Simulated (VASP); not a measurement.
# Au (Im-3m) in VASP: a series of runs

The runs below take Au through single point, relaxation of cell and atoms, with r2SCAN.

Everything below comes from runs of VASP 6.6.1. Logs are shortened: lines on timing, memory, paths and dates and some standing lists are left out, and cuts for length are marked.

## (1) The cell of the first run

Symmetry: Im-3m, No. 229, cubic system. Conventional cell: a = 3.105 Å, b = 3.105 Å, c = 3.105 Å, α = 90.00°, β = 90.00°, γ = 90.00°. Within 3.5 Å of Au (site symmetry m-3m) lie 14 Au at 2.69 to 3.11 Å.

This isn't the form of Au at room conditions, which is fcc.

## (2) Single point, r2SCAN

File POSCAR:

```
Au
1.0
   -1.5525029626      1.5525029626      1.5525029626
    1.5525029626     -1.5525029626      1.5525029626
    1.5525029626      1.5525029626     -1.5525029626
Au
1
Direct
    0.0000000000      0.0000000000      0.0000000000
```

File INCAR.step1:

```
SYSTEM = Au
PREC = Accurate
ENCUT = 550
ISMEAR = -1
SIGMA = 0.1
LREAL = .False.
LASPH = .True.
NELM = 120
NBANDS = 12
GGA = PE
ALGO = Normal
EDIFF = 1E-5
LWAVE = .True.
LCHARG = .False.
GGA_COMPAT = .False.
```

File INCAR.step2:

```
SYSTEM = Au
PREC = Accurate
ENCUT = 550
EDIFF = 1E-6
ISMEAR = -1
SIGMA = 0.1
LREAL = .False.
LASPH = .True.
NELM = 120
ALGO = Normal
ISIF = 2
LWAVE = .False.
LCHARG = .False.
METAGGA = R2SCAN
LMIXTAU = .True.
NBANDS = 12
ISTART = 1
GGA_COMPAT = .False.
```

File KPOINTS:

```
Automatic mesh
0
Gamma
  9 9 9
  0 0 0
```

Potentials or basis: VASP PAW PBE potentials, release 64 (Au).

The run is started by

```console
cat potpaw_PBE.64/Au/POTCAR > POTCAR
cp INCAR.step1 INCAR
mpirun -np 1 vasp_std > vasp.out
cp INCAR.step2 INCAR
mpirun -np 1 vasp_std > vasp.out
```

OUTCAR:

```text
SYSTEM = Au
   PREC = Accurate
   ENCUT = 550
   EDIFF = 1E-6
   ISMEAR = -1
   LREAL = .False.
   LASPH = .True.
   NELM = 120
   ISIF = 2
   METAGGA = R2SCAN
   ISTART = 1

 ion  position               nearest neighbor table
   1  0.000  0.000  0.000-

  LATTYP: Found a body centered cubic cell.
 ALAT       =     3.1050059252

  Lattice vectors:

 A1 = (  -1.5525029626,   1.5525029626,   1.5525029626)
 A2 = (   1.5525029626,  -1.5525029626,   1.5525029626)
 A3 = (   1.5525029626,   1.5525029626,  -1.5525029626)

Analysis of symmetry for initial positions (statically):
=====================================================================
 Subroutine PRICEL returns:
 Original cell was already a primitive cell.

 Routine SETGRP: Setting up the symmetry group for a
 body centered cubic supercell.

 Subroutine GETGRP returns: Found 48 space group operations
 (whereof 48 operations were pure point group operations)
 out of a pool of 48 trial point group operations.

The static configuration has the point symmetry O_h .

Analysis of symmetry for dynamics (positions and initial velocities):
=====================================================================
 Subroutine PRICEL returns:
 Original cell was already a primitive cell.

 Routine SETGRP: Setting up the symmetry group for a
 body centered cubic supercell.

 Subroutine GETGRP returns: Found 48 space group operations
 (whereof 48 operations were pure point group operations)
 out of a pool of 48 trial point group operations.

The dynamic configuration has the point symmetry O_h .

 Subroutine INISYM returns: Found 48 space group operations
 (whereof 48 operations are pure point group operations),
 and found     1 'primitive' translations

----------------------------------------------------------------------------------------

                                     Primitive cell

  volume of cell :      14.9678

  direct lattice vectors                    reciprocal lattice vectors
    -1.552502963  1.552502963  1.552502963     0.000000000  0.322060577  0.322060577
     1.552502963 -1.552502963  1.552502963     0.322060577  0.000000000  0.322060577
     1.552502963  1.552502963 -1.552502963     0.322060577  0.322060577  0.000000000

  length of vectors
     2.689014010  2.689014010  2.689014010     0.455462436  0.455462436  0.455462436

  position of ions in fractional coordinates (direct lattice)
     0.000000000  0.000000000  0.000000000

  ion indices of the primitive-cell ions
   primitive index   ion index
                 1           1

----------------------------------------------------------------------------------------

 KPOINTS: Automatic mesh

Automatic generation of k-mesh.
 Grid dimensions read from file:
 generate k-points for:    9    9    9

 Generating k-lattice:

  Cartesian coordinates                     Fractional coordinates (reciprocal lattice)
     0.000000000  0.035784509  0.035784509     0.111111111  0.000000000  0.000000000
     0.035784509  0.000000000  0.035784509     0.000000000  0.111111111  0.000000000
     0.035784509  0.035784509  0.000000000     0.000000000  0.000000000  0.111111111

  Length of vectors
     0.050606937  0.050606937  0.050606937

  Shift w.r.t. Gamma in fractional coordinates (k-lattice)
     0.000000000  0.000000000  0.000000000

 Subroutine IBZKPT returns following result:
 ===========================================

 Found     35 irreducible k-points:

 Following reciprocal coordinates:
            Coordinates               Weight
  0.000000  0.000000  0.000000      1.000000
  0.111111  0.000000  0.000000     12.000000
  0.222222  0.000000  0.000000     12.000000
  0.333333  0.000000  0.000000     12.000000
  0.444444  0.000000  0.000000     12.000000
  0.111111  0.111111  0.000000     24.000000
[... 16 lines left out ...]
 -0.333333  0.444444  0.111111     48.000000
 -0.444444 -0.444444  0.111111     24.000000
 [... further k-points ...]
   k-points           NKPTS =     35   k-points in BZ     NKDIM =     35   number of bands    NBANDS=     12
   number of dos      NEDOS =    301   number of ions     NIONS =      1
   total plane-waves  NPLWV =  13824
   dimension x,y,z NGX =    24 NGY =   24 NGZ =   24
   dimension x,y,z NGXF=    48 NGYF=   48 NGZF=   48
   ions per type =               1
   NGX,Y,Z   is equivalent  to a cutoff of  14.84, 14.84, 14.84 a.u.
   NGXF,Y,Z  is equivalent  to a cutoff of  29.68, 29.68, 29.68 a.u.
 SYSTEM =  Au
   PREC   = accura    normal or accurate (medium, high low for compatibility)
   ISTART =      1    job   : 0-new  1-cont  2-samecut
   ICHARG =      0    charge: 1-file 2-atom 10-const
   ISPIN  =      1    spin polarized calculation?
   LNONCOLLINEAR =      F non collinear calculations
   LSORBIT =      F    spin-orbit coupling
   LASPH  =      T    aspherical Exc in radial PAW
   ENCUT  =  550.0 eV  40.42 Ry    6.36 a.u.   5.14  5.14  5.14*2*pi/ulx,y,z
   NELM   =    120;   NELMIN=  2; NELMDL=  0     # of ELM steps
   EDIFF  = 0.1E-05   stopping-criterion for ELM
   LREAL  =      F    real-space projection
   EDIFFG = 0.1E-04   stopping-criterion for IOM
   NSW    =      0    number of steps for IOM
   IBRION =     -1    ionic relax: 0-MD 1-quasi-New 2-CG
   NFREE  =      0    steps in history (QN), initial steepest desc. (CG)
   ISIF   =      2    stress and relaxation
   ISYM   =      2    0-nonsym 1-usesym 2-fastsym
   POTIM  = 0.5000    time-step for ionic-motion
   TEBEG  =    0.0;   TEEND  =   0.0 temperature during run
   PSTRESS=    0.0 pullay stress
   NELECT =      11.0000    total number of electrons
   NUPDOWN=      -1.0000    fix difference up-down
   EMIN   =  10.00;   EMAX   =-10.00  energy-range for DOS
   EFERMI =   0.00;   METHOD = LEGACY
   ISMEAR =    -1;   SIGMA  =   0.10  broadening in eV -4-tet -1-fermi 0-gaus
   EFERMI_NEDOS =   21; number of points for ismear=-14 and -15
   IALGO  =     38    algorithm
   IMIX   =      4    mixing-type and parameters
     AMIX     =   0.40;   BMIX     =  1.00
     AMIX_MAG =   1.60;   BMIX_MAG =  1.00
  volume/ion in A,a.u.               =      14.97       101.01
  Fermi-wavevector in a.u.,A,eV,Ry     =   1.477361  2.791807 29.696014  2.182595
  Thomas-Fermi vector in A             =   2.591774
   LORBIT       =      0    0 simple, 1 ext, 2 COOP (PROOUT), +10 PAW based schemes
   METAGGA = R2SCAN    functional components
   LHFCALC =     F    Hartree Fock is set to
   AEXX    =    0.0000 exact exchange contribution
   IVDW    =     0    specifies the selected vdW correction
   LEPSILON=     F    determine dielectric tensor
   LRPA    =     F    only Hartree local field effects (RPA)
 non-spin polarized calculation
  energy-cutoff  :      550.00
  volume of cell :       14.97
 maximum number of plane-waves:       450
 NGX is ok and might be reduce to    24

 number of electron      11.0000001 magnetization

 Free energy of the ion-electron system (eV)
  ---------------------------------------------------
  ext. energy  EPLUGINS =         0.00000000
  ---------------------------------------------------
  free energy    TOTEN  =       -50.28954198 eV

  energy without entropy =      -50.27562446  energy(sigma->0) =      -50.28258322

 E-fermi :  11.5059     XC(G=0): -14.5645

 val. band max:       11.4766210812   @ k =  -0.4444   0.4444   0.1111
 cond. band min:      11.5596895692   @ k =  -0.3333   0.4444   0.1111
 fundamental gap:      0.0830684880
 Fermi energy:        11.5058816487

 k-point     1 :       0.0000    0.0000    0.0000
  band No.  band energies     occupation
      1       0.0529      2.00000
      2       5.7024      2.00000
      3       5.7024      2.00000
      4       5.7024      2.00000
      5       8.1425      2.00000
      6       8.1425      2.00000
      7      29.0214      0.00000
      8      29.0214      0.00000
      9      29.0214      0.00000
     10      39.4441      0.00000
     11      39.4441      0.00000
     12      39.5929      0.00000

 k-point     2 :       0.1111    0.0000    0.0000
  band No.  band energies     occupation
      1       0.5774      2.00000
      2       5.5187      2.00000
      3       5.7104      2.00000
      4       6.1082      2.00000
      5       7.9353      2.00000
      6       8.1561      2.00000
      7      29.1108      0.00000
      8      29.1429      0.00000
      9      29.7560      0.00000
     10      35.6664      0.00000
     11      35.8226      0.00000
     12      37.9703      0.00000

 k-point     3 :       0.2222    0.0000    0.0000
  band No.  band energies     occupation
      1       1.8888      2.00000
      2       5.0799      2.00000
      3       5.7942      2.00000
      4       7.2386      2.00000
      5       7.7234      2.00000
      6       8.2118      2.00000
      7      26.6872      0.00000
      8      28.1985      0.00000
      9      31.7494      0.00000
     10      34.1491      0.00000
     11      34.1917      0.00000
     12      35.0276      0.00000

 k-point     4 :       0.3333    0.0000    0.0000
  band No.  band energies     occupation
      1       2.7958      2.00000
      2       4.6200      2.00000
      3       6.9602      2.00000
      4       7.9237      2.00000
      5       8.3145      2.00000
      6       8.7779      2.00000
      7      21.6975      0.00000
      8      26.2114      0.00000
      9      30.1826      0.00000
     10      34.3761      0.00000
     11      35.2100      0.00000
     12      37.7584      0.00000

 k-point     5 :       0.4444    0.0000    0.0000
  band No.  band energies     occupation
      1       2.8000      2.00000
      2       4.3388      2.00000
      3       7.9351      2.00000
      4       8.4066      2.00000
      5       9.8585      2.00000
      6      10.0205      2.00000
      7      17.2018      0.00000
      8      24.9359      0.00000
      9      27.6067      0.00000
     10      36.1590      0.00000
     11      36.4497      0.00000
     12      37.0025      0.00000
[... 228 lines left out ...]
      1       3.5158      2.00000
      2       5.3064      2.00000
      3       5.7767      2.00000
      4       6.9167      2.00000
      5       8.2131      2.00000
      6       9.2135      2.00000
      7      24.0261      0.00000
      8      26.3184      0.00000
      9      30.3709      0.00000
     10      30.9275      0.00000
     11      35.5513      0.00000
     12      38.3592      0.00000

 k-point    22 :      -0.4444    0.4444    0.1111
  band No.  band energies     occupation
      1       3.2050      2.00000
      2       4.7750      2.00000
      3       6.7905      2.00000
      4       7.6321      2.00000
      5       9.9535      2.00000
      6      11.4766      1.14527
      7      17.3739      0.00000
      8      25.6383      0.00000
      9      26.5088      0.00000
     10      34.6839      0.00000
     11      37.3418      0.00000
     12      37.4457      0.00000

 k-point    23 :      -0.3333    0.4444    0.1111
  band No.  band energies     occupation
      1       3.8529      2.00000
      2       5.0464      2.00000
      3       5.9071      2.00000
      4       7.4363      2.00000
      5       8.9697      2.00000
      6      11.5597      0.73727
      7      19.7981      0.00000
      8      23.9827      0.00000
      9      28.5414      0.00000
     10      32.3145      0.00000
     11      36.4297      0.00000
     12      39.7796      0.00000

 k-point    24 :      -0.4444   -0.4444    0.1111
  band No.  band energies     occupation
      1       3.7373      2.00000
      2       5.0837      2.00000
      3       5.9610      2.00000
      4       7.5171      2.00000
      5       9.6044      2.00000
      6      14.4025      0.00000
      7      16.1782      0.00000
      8      22.9845      0.00000
      9      27.9219      0.00000
     10      33.6119      0.00000
     11      35.6005      0.00000
     12      39.5835      0.00000

 [... further k-points ...]
[... 5 lines left out ...]
  --------------------------------------------------------------------------------------
  -------------------------------------------------------------------------------------
  Total        3.8205290      3.8205290      3.8205290      0.0000000      0.0000000     -0.0000000
  in kB      408.9561800    408.9561800    408.9561800      0.0000000      0.0000000     -0.0000000
  external PRESSURE =     408.9561800 kB  Pullay stress =       0.0000000 kB

 VOLUME and BASIS-vectors are now :
 -----------------------------------------------------------------------------
  energy-cutoff  :      550.00
  volume of cell :       14.97
      direct lattice vectors                 reciprocal lattice vectors
    -1.552502963  1.552502963  1.552502963     0.000000000  0.322060577  0.322060577
     1.552502963 -1.552502963  1.552502963     0.322060577  0.000000000  0.322060577
     1.552502963  1.552502963 -1.552502963     0.322060577  0.322060577  0.000000000

 POSITION                                       TOTAL-FORCE (eV/Angst)
 -----------------------------------------------------------------------------------
      0.00000      0.00000      0.00000         0.000000     -0.000000      0.000000
 -----------------------------------------------------------------------------------
    total drift:                               -0.000000      0.000000      0.000000

  FREE ENERGIE OF THE ION-ELECTRON SYSTEM (eV)
  ---------------------------------------------------
  free  energy   TOTEN  =       -50.2895419771 eV

  energy  without entropy=      -50.2756244639  energy(sigma->0) =      -50.28258322
```

Wall time 33 s (1 thread of Intel Xeon 8481C, shared host); peak memory 0.15 GiB.

Results:

```
Free energy            : -50.2895 eV
Pressure               : 40.9 GPa
Band gap on the k mesh : zero (an odd number of electrons rules out a gap without spin polarisation)
```

Levels at points of the mesh, in eV from the Fermi level:
```tsv
k point	band 2	band 3	band 4	band 5	band 6	band 7	band 8	band 9	band 10	band 11
(0.00, 0.00, 0.00)	-5.80	-5.80	-5.80	-3.36	-3.36	17.52	17.52	17.52	27.94	27.94
```

Caveat: the cell stands under pressure; the PAW data sets were made with another functional, which shifts forces and pressure a little; spin-orbit coupling is left out, which moves the levels of the heavy elements.

## (3) Relaxation of cell and atoms, r2SCAN, target pressure 40 GPa, at which the enthalpy is minimised

This run uses another cell than the first one, of 18.21 Å³/atom.

File POSCAR:

```
Au
1.0
   -1.6572690000      1.6572690000      1.6572690000
    1.6572690000     -1.6572690000      1.6572690000
    1.6572690000      1.6572690000     -1.6572690000
Au
1
Direct
    0.0000000000      0.0000000000      0.0000000000
```

INCAR.step1, as its differences from that of step 2:

```diff
@@ -8,3 +8,2 @@
 NELM = 120
-NBANDS = 12
 GGA = PE
@@ -15 +14,6 @@
 GGA_COMPAT = .False.
+IBRION = 2
+ISIF = 3
+EDIFFG = -0.005
+NELMIN = 4
+NSW = 100
```

File INCAR.step2:

```
SYSTEM = Au
PREC = Accurate
ENCUT = 550
EDIFF = 1E-7
ISMEAR = -1
SIGMA = 0.1
LREAL = .False.
LASPH = .True.
NELM = 120
ALGO = Normal
ISIF = 3
LWAVE = .False.
LCHARG = .False.
METAGGA = R2SCAN
LMIXTAU = .True.
IBRION = 2
NSW = 50
EDIFFG = -0.03
PSTRESS = 400.0
ISTART = 1
GGA_COMPAT = .False.
NELMIN = 4
```

KPOINTS is that of step 2.

Potentials or basis: VASP PAW PBE potentials, release 64 (Au).

The run is started by

```console
cat potpaw_PBE.64/Au/POTCAR > POTCAR
cp INCAR.step1 INCAR
mpirun -np 1 vasp_std > vasp.out
cp INCAR.step2 INCAR
mpirun -np 1 vasp_std > vasp.out
```

It took 2.6 min on 1 thread of Intel Xeon 8481C, shared host; peak memory 0.17 GiB.

The run converged. Its results:

```yaml
Free_energy: -50.3005 eV
Relaxed_volume: 15.01 Å³/atom
Relaxed_cell: a = 2.691 Å, b = 2.691 Å, c = 2.691 Å, α = 109.47°, β = 109.47°, γ = 109.47°
Space_group_after_relaxing_to_0.1_Å: Im-3m (No. 229)
Energy_change_on_relaxing_the_run_minimises_the_enthalpy: +274.2 meV/atom
Ionic_steps: 9
Pressure_after_relaxing: 40.0 GPa
Band_gap_on_the_k_mesh: zero (an odd number of electrons rules out a gap without spin polarisation)
```

Step by step:
```csv
step,energy change (eV),largest force (eV/Å),pressure (GPa),volume (Å³)
1,0.0000,0.0000,-3.88,18.21
2,14.3040,0.0000,1055.82,7.98
3,0.0061,0.0000,6.34,17.05
4,0.0564,0.0000,15.76,16.31
5,0.3284,0.0000,45.06,14.80
6,0.2672,0.0000,39.35,15.04
7,0.2820,0.0000,40.76,14.98
8,0.2496,0.0000,37.66,15.11
9,0.2742,0.0000,40.02,15.01
```

Final structure:
```
Au
1.0
    -1.55391    1.55391    1.55391
     1.55391   -1.55391    1.55391
     1.55391    1.55391   -1.55391
Au
1
Direct
  0.00000 0.00000 0.00000
```

Levels at points of the mesh, in eV from the Fermi level:
```tsv
k point	band 3	band 4	band 5	band 6	band 7	band 8	band 9
(0.00, 0.00, 0.00)	-5.78	-5.78	-3.36	-3.36	17.52	17.52	17.52
```

Caveat: the cell is relaxed towards a set pressure, so the run minimises the enthalpy, not the energy; the volume moved by over 15 % at a fixed basis, so the end points are rough; the PAW data sets were made with another functional, which shifts forces and pressure a little; spin-orbit coupling is left out, which moves the levels of the heavy elements.

The gap in the log of VASP goes by the Fermi energy; the results here count the filled bands.